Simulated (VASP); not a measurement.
# Te (C2/m) in VASP: single point with LDA

Aim: the single point of Te with LDA.

Program: VASP 6.6.1. These are calculated values, not measurements. Logs are shortened: lines on timing, memory, paths and dates and some standing lists are left out, and cuts for length are marked.

## (1) The cell of the first run

The structure is monoclinic, space group C2/m (No. 12). The conventional cell has a = 7.448 Å, b = 4.317 Å, c = 5.719 Å, α = 90.00°, β = 90.07°, γ = 90.00°. Within 4.1 Å of Te (site symmetry m) lie 6 Te at 3.08 to 3.23 Å. Te (site symmetry 2/m) has 6 Te at 3.08 to 3.16 Å within 4.1 Å.

## (2) Single point, LDA

INCAR

```
PREC     = Accurate       # precision mode
ENCUT    = 520            # plane-wave cutoff, eV
EDIFF    = 1E-6           # SCF threshold, eV
ISMEAR   = 0              # smearing method
SIGMA    = 0.1            # smearing width, eV
LREAL    = False          # projectors in reciprocal space
LASPH    = True           # aspherical terms in the spheres
NELM     = 100            # most SCF steps
ALGO     = Normal         # electronic algorithm
ISIF     = 2              # what is computed and relaxed
LWAVE    = False          # write WAVECAR
LCHARG   = False          # write CHGCAR
GGA      = CA             # functional
NBANDS   = 16             # bands
```

KPOINTS

```
regular mesh
0
Gamma
  12 12 8
```

POSCAR

```
Te
1.0
    3.7237330094     -2.1587257336      0.0318899422
    3.7237330094      2.1587257336      0.0318899422
   -0.0420221668      0.0000000000      5.7187055606
Te
3
Direct
    0.6752694127      0.6752694127      0.6662718517
    0.3247305873      0.3247305873      0.3337281483
    0.0000000000      0.0000000000      0.0000000000
```

Potentials or basis: VASP PAW LDA potentials, release 64 (Te).

Command:

```bash
cat potpaw_LDA.64/Te/POTCAR > POTCAR
mpirun -np 1 vasp_std > vasp.out
```

OUTCAR:

```text
PREC = Accurate
   ENCUT = 520
   EDIFF = 1E-6
   ISMEAR = 0
   LREAL = False
   LASPH = True
   NELM = 100
   ISIF = 2
   GGA = CA

 ion  position               nearest neighbor table
   1  0.675  0.675  0.666-   3 3.08   2 3.08   2 3.08   3 3.16   3 3.16   2 3.23
   2  0.325  0.325  0.334-   3 3.08   1 3.08   1 3.08   3 3.16   3 3.16   1 3.23
   3  0.000  0.000  0.000-   1 3.08   2 3.08   1 3.16   1 3.16   2 3.16   2 3.16

  LATTYP: Found a base centered monoclinic cell.
 ALAT       =     7.4477391183
 B/A-ratio  =     0.5796996107
 C/A-ratio  =     0.7678652355
 COS(beta)  =    -0.0012156982

  Lattice vectors:

 A1 = (  -3.7237330094,   2.1587257336,  -0.0318899422)
 A2 = (  -3.7237330094,  -2.1587257336,  -0.0318899422)
 A3 = (  -0.0420221668,   0.0000000000,   5.7187055606)

Analysis of symmetry for initial positions (statically):
=====================================================================
 Subroutine PRICEL returns:
 Original cell was already a primitive cell.

 Routine SETGRP: Setting up the symmetry group for a
 base centered monoclinic supercell.

 Subroutine GETGRP returns: Found  4 space group operations
 (whereof  4 operations were pure point group operations)
 out of a pool of  4 trial point group operations.

The static configuration has the point symmetry C_2h.

Analysis of symmetry for dynamics (positions and initial velocities):
=====================================================================
 Subroutine PRICEL returns:
 Original cell was already a primitive cell.

 Routine SETGRP: Setting up the symmetry group for a
 base centered monoclinic supercell.

 Subroutine GETGRP returns: Found  4 space group operations
 (whereof  4 operations were pure point group operations)
 out of a pool of  4 trial point group operations.

The dynamic configuration has the point symmetry C_2h.

 Subroutine INISYM returns: Found  4 space group operations
 (whereof  4 operations are pure point group operations),
 and found     1 'primitive' translations

----------------------------------------------------------------------------------------

                                     Primitive cell

  volume of cell :      91.9456

  direct lattice vectors                    reciprocal lattice vectors
     3.723733009 -2.158725734  0.031889942     0.134265409 -0.231618122  0.000986608
     3.723733009  2.158725734  0.031889942     0.134265409  0.231618122  0.000986608
    -0.042022167  0.000000000  5.718705561    -0.001497442  0.000000000  0.174853743

  length of vectors
     4.304335174  4.304335174  5.718859952     0.267722110  0.267722110  0.174860155

  position of ions in fractional coordinates (direct lattice)
     0.675269413  0.675269413  0.666271852
     0.324730587  0.324730587  0.333728148
     0.000000000  0.000000000  0.000000000

  ion indices of the primitive-cell ions
   primitive index   ion index
                 1           1
                 2           2
                 3           3

----------------------------------------------------------------------------------------

 KPOINTS: regular mesh

Automatic generation of k-mesh.
 Grid dimensions read from file:
 generate k-points for:   12   12    8

 Generating k-lattice:

  Cartesian coordinates                     Fractional coordinates (reciprocal lattice)
     0.011188784 -0.019301510  0.000082217     0.083333333 -0.000000000  0.000000000
     0.011188784  0.019301510  0.000082217    -0.000000000  0.083333333  0.000000000
    -0.000187180  0.000000000  0.021856718     0.000000000  0.000000000  0.125000000

  Length of vectors
     0.022310176  0.022310176  0.021857519

  Shift w.r.t. Gamma in fractional coordinates (k-lattice)
     0.000000000  0.000000000  0.000000000

 Subroutine IBZKPT returns following result:
 ===========================================

 Found    320 irreducible k-points:

 Following reciprocal coordinates:
            Coordinates               Weight
  0.000000  0.000000  0.000000      1.000000
  0.083333  0.000000  0.000000      4.000000
  0.166667  0.000000 -0.000000      4.000000
  0.250000  0.000000 -0.000000      4.000000
  0.333333 -0.000000 -0.000000      4.000000
  0.416667  0.000000  0.000000      4.000000
[... 16 lines left out ...]
  0.500000  0.166667  0.000000      4.000000
 -0.416667  0.166667 -0.000000      4.000000
 [... further k-points ...]
   k-points           NKPTS =    320   k-points in BZ     NKDIM =    320   number of bands    NBANDS=     16
   number of dos      NEDOS =    301   number of ions     NIONS =      3
   total plane-waves  NPLWV =  49152
   dimension x,y,z NGX =    32 NGY =   32 NGZ =   48
   dimension x,y,z NGXF=    64 NGYF=   64 NGZF=   96
   ions per type =               3
   NGX,Y,Z   is equivalent  to a cutoff of  12.36, 12.36, 13.95 a.u.
   NGXF,Y,Z  is equivalent  to a cutoff of  24.72, 24.72, 27.91 a.u.
 SYSTEM =  unknown system
   PREC   = accura    normal or accurate (medium, high low for compatibility)
   ISTART =      0    job   : 0-new  1-cont  2-samecut
   ICHARG =      2    charge: 1-file 2-atom 10-const
   ISPIN  =      1    spin polarized calculation?
   LNONCOLLINEAR =      F non collinear calculations
   LSORBIT =      F    spin-orbit coupling
   LASPH  =      T    aspherical Exc in radial PAW
   ENCUT  =  520.0 eV  38.22 Ry    6.18 a.u.   8.00  8.00 10.63*2*pi/ulx,y,z
   NELM   =    100;   NELMIN=  2; NELMDL= -5     # of ELM steps
   EDIFF  = 0.1E-05   stopping-criterion for ELM
   LREAL  =      F    real-space projection
   EDIFFG = 0.1E-04   stopping-criterion for IOM
   NSW    =      0    number of steps for IOM
   IBRION =     -1    ionic relax: 0-MD 1-quasi-New 2-CG
   NFREE  =      0    steps in history (QN), initial steepest desc. (CG)
   ISIF   =      2    stress and relaxation
   ISYM   =      2    0-nonsym 1-usesym 2-fastsym
   POTIM  = 0.5000    time-step for ionic-motion
   TEBEG  =    0.0;   TEEND  =   0.0 temperature during run
   PSTRESS=    0.0 pullay stress
   NELECT =      18.0000    total number of electrons
   NUPDOWN=      -1.0000    fix difference up-down
   EMIN   =  10.00;   EMAX   =-10.00  energy-range for DOS
   EFERMI =   0.00;   METHOD = LEGACY
   ISMEAR =     0;   SIGMA  =   0.10  broadening in eV -4-tet -1-fermi 0-gaus
   EFERMI_NEDOS =   21; number of points for ismear=-14 and -15
   IALGO  =     38    algorithm
   IMIX   =      4    mixing-type and parameters
     AMIX     =   0.40;   BMIX     =  1.00
     AMIX_MAG =   1.60;   BMIX_MAG =  1.00
  volume/ion in A,a.u.               =      30.65       206.83
  Fermi-wavevector in a.u.,A,eV,Ry     =   0.950580  1.796336 12.294255  0.903602
  Thomas-Fermi vector in A             =   2.078970
   LORBIT       =      0    0 simple, 1 ext, 2 COOP (PROOUT), +10 PAW based schemes
   GGA     = CA    functional components
   LHFCALC =     F    Hartree Fock is set to
   AEXX    =    0.0000 exact exchange contribution
   IVDW    =     0    specifies the selected vdW correction
   LEPSILON=     F    determine dielectric tensor
   LRPA    =     F    only Hartree local field effects (RPA)
 non-spin polarized calculation
 Gauss-broadening in eV      SIGMA  =   0.10
  energy-cutoff  :      520.00
  volume of cell :       91.95
 maximum number of plane-waves:      2495
   NGX = 17   NGY = 17   NGZ = 21

 number of electron      18.0000000 magnetization

 Free energy of the ion-electron system (eV)
  ---------------------------------------------------
  ext. energy  EPLUGINS =         0.00000000
  ---------------------------------------------------
  free energy    TOTEN  =       -11.35997682 eV

  energy without entropy =      -11.35356816  energy(sigma->0) =      -11.35677249

 E-fermi :   7.1589     XC(G=0):  -9.7711

 val. band max:        7.1496867690   @ k =  -0.1667   0.5000   0.2500
 cond. band min:       7.1631980040   @ k =   0.5000   0.4167   0.1250
 fundamental gap:      0.0135112350
 Fermi energy:         7.1589088830

 k-point     1 :       0.0000    0.0000    0.0000
  band No.  band energies     occupation
      1      -6.9684      2.00000
      2      -3.3743      2.00000
      3      -3.3606      2.00000
      4       4.5214      2.00000
      5       4.5385      2.00000
      6       4.8519      2.00000
[... 8 lines left out ...]
     15      13.1406      0.00000
     16      13.2015      0.00000

 k-point     2 :       0.0833    0.0000    0.0000
  band No.  band energies     occupation
      1      -6.9070      2.00000
      2      -3.3737      2.00000
      3      -3.3550      2.00000
      4       3.6021      2.00000
      5       4.1341      2.00000
      6       4.1964      2.00000
[... 8 lines left out ...]
     15      13.1073      0.00000
     16      13.3839      0.00000

 k-point     3 :       0.1667    0.0000   -0.0000
  band No.  band energies     occupation
      1      -6.7244      2.00000
      2      -3.4221      2.00000
      3      -3.3167      2.00000
      4       2.6819      2.00000
      5       3.5088      2.00000
      6       3.6992      2.00000
[... 8 lines left out ...]
     15      13.0543      0.00000
     16      13.9324      0.00000

 k-point     4 :       0.2500    0.0000   -0.0000
  band No.  band energies     occupation
      1      -6.4256      2.00000
      2      -3.5889      2.00000
      3      -3.2494      2.00000
      4       2.0904      2.00000
      5       2.9581      2.00000
      6       3.2884      2.00000
[... 8 lines left out ...]
     15      13.3617      0.00000
     16      14.7519      0.00000
[... 324 lines left out ...]
 k-point    22 :       0.4167    0.1667    0.0000
  band No.  band energies     occupation
      1      -5.8502      2.00000
      2      -3.8077      2.00000
      3      -3.4564      2.00000
      4       2.0168      2.00000
      5       2.1153      2.00000
      6       3.7334      2.00000
[... 8 lines left out ...]
     15      14.5533      0.00000
     16      15.9901      0.00000

 k-point    23 :       0.5000    0.1667    0.0000
  band No.  band energies     occupation
      1      -5.3676      2.00000
      2      -4.2739      2.00000
      3      -3.4598      2.00000
      4       2.2175      2.00000
      5       2.2751      2.00000
      6       3.1739      2.00000
[... 8 lines left out ...]
     15      14.9210      0.00000
     16      15.7978      0.00000

 k-point    24 :      -0.4167    0.1667   -0.0000
  band No.  band energies     occupation
      1      -4.8969      2.00000
      2      -4.7492      2.00000
      3      -3.4605      2.00000
      4       2.3790      2.00000
      5       2.7493      2.00000
      6       2.8450      2.00000
[... 8 lines left out ...]
     15      13.7508      0.00000
     16      16.3807      0.00000

 [... further k-points ...]
[... 5 lines left out ...]
  --------------------------------------------------------------------------------------
  -------------------------------------------------------------------------------------
  Total        0.0442874      0.0459895      0.0565460      0.0000000      0.0000000      0.0040700
  in kB        0.7717206      0.8013803      0.9853287      0.0000000      0.0000000      0.0709210
  external PRESSURE =       0.8528098 kB  Pullay stress =       0.0000000 kB

 VOLUME and BASIS-vectors are now :
 -----------------------------------------------------------------------------
  energy-cutoff  :      520.00
  volume of cell :       91.95
      direct lattice vectors                 reciprocal lattice vectors
     3.723733009 -2.158725734  0.031889942     0.134265409 -0.231618122  0.000986608
     3.723733009  2.158725734  0.031889942     0.134265409  0.231618122  0.000986608
    -0.042022167  0.000000000  5.718705561    -0.001497442  0.000000000  0.174853743

 POSITION                                       TOTAL-FORCE (eV/Angst)
 -----------------------------------------------------------------------------------
      5.00105      0.00000      3.85328        -0.008182      0.000000     -0.000244
      2.40440      0.00000      1.92920         0.008182      0.000000      0.000244
      0.00000      0.00000      0.00000         0.000000      0.000000      0.000000
 -----------------------------------------------------------------------------------
    total drift:                               -0.000000      0.000000      0.000000

  FREE ENERGIE OF THE ION-ELECTRON SYSTEM (eV)
  ---------------------------------------------------
  free  energy   TOTEN  =       -11.3599768245 eV

  energy  without entropy=      -11.3535681553  energy(sigma->0) =      -11.35677249
```

It took 1.9 min on 1 thread of Intel Xeon 6975P-C (Granite Rapids), shared host; peak memory 0.45 GiB.

Results:

* Free energy: -11.3600 eV
* Pressure: 0.1 GPa
* Largest force: 0.008 eV/Å
* Band gap on the k mesh: zero (bands 9 and 10 overlap by 0.95 eV)

Forces on the atoms (eV/Å):
```
Te  -0.008  0.000  0.000
Te   0.008  0.000  0.000
Te   0.000  0.000  0.000
```

Levels at points of the mesh, in eV from the Fermi level:
```tsv
k point	band 6	band 7	band 8	band 9	band 10	band 11	band 12	band 13
(0.00, 0.00, 0.00)	-2.31	-2.24	-2.20	-2.13	1.14	1.14	1.51	4.97
(0.50, 0.00, 0.00)	-4.49	-4.35	-0.36	-0.30	0.12	0.15	1.87	4.09
(0.50, 0.50, 0.00)	-4.48	-4.39	-0.34	-0.22	-0.03	0.09	1.84	4.11
(0.00, 0.00, 0.50)	-2.87	-0.94	-0.92	-0.62	-0.61	-0.31	-0.25	3.71
(0.50, 0.00, 0.50)	-3.48	-3.19	-3.17	0.19	0.31	2.54	2.85	4.28
(0.50, 0.50, 0.50)	-3.41	-3.32	-3.28	0.15	0.34	2.60	2.79	4.27
```

Caveat: spin-orbit coupling is left out, which moves the levels of the heavy elements.
